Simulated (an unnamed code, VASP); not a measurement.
# Two plane-wave programs on Ge

```xyz
12
Lattice="5.9300 0.0000 0.0000 0.0000 5.9300 0.0000 0.0000 0.0000 6.9800" Properties=species:S:1:pos:R:3 pbc="T T T"
Ge    0.5334    0.5334    0.0000
Ge    2.4316    3.4984    5.2350
Ge    5.3966    5.3966    3.4900
Ge    3.4984    2.4316    1.7450
Ge    1.0219    2.1895    1.8104
Ge    0.7755    3.9869    0.0654
Ge    4.9081    3.7405    5.3004
Ge    5.1545    1.9431    3.5554
Ge    3.9869    0.7755   -0.0654
Ge    3.7405    4.9081    1.6796
Ge    1.9431    5.1545    3.4246
Ge    2.1895    1.0219    5.1696
```

Alike in both runs: task electric field gradients; functional r2SCAN; k mesh 6 × 6 × 5; occupations fermi-dirac, width 0.05 eV; no spin polarisation.

```csv
,VASP,unnamed code
version,VASP 6.6.1,unnamed code
potentials or method,"VASP PAW PBE potentials, release 64 (Ge_d)","plane-wave PAW, scalar-relativistic"
plane-wave cutoff (eV),520,500
valence electrons in the cell,168,168
```

The unnamed code gave:

| Quantity | Value |
| --- | --- |
| pressure (GPa) | 0.3 |
| traceless stress, the component that is largest in VASP (GPa) | -0.48 |
| rms of the force components (eV/Å) | 0.114 |
| size of Vzz on the site where it differs most (V/Å²) | 43.4 |

Problem. Estimate VASP's values.

Solution. Pressure (GPa): 0.4; traceless stress, the component that is largest in VASP (GPa): -0.50; rms of the force components (eV/Å): 0.108; size of Vzz on the site where it differs most (V/Å²): 43.9.

VASP's potentials were made for PBE, not for r2SCAN. Atom by atom the forces differ by 0.007 eV/Å (rms over components).

How long it took:

|  | VASP | unnamed code |
| --- | --- | --- |
| wall time | not given | 95 s |
| run on | 4 cores (one MPI rank each) | 1 thread |
| processor | AMD EPYC 9R45 (Zen 5) | Intel Xeon Platinum 8488C (Sapphire Rapids) |
| launch command | `mpirun -np 4 vasp_std > vasp.out` | `dft run input.yaml --threads 1 --pin off --max-ram 3072MiB --backend cpu --events-out ev --progress --plain --runs-dir out` |

Each time is that of a single run on a host shared with other jobs, which can slow it. A run may also have computed things that aren't shown. The unnamed code was a development build. These times show the scale of the cost.
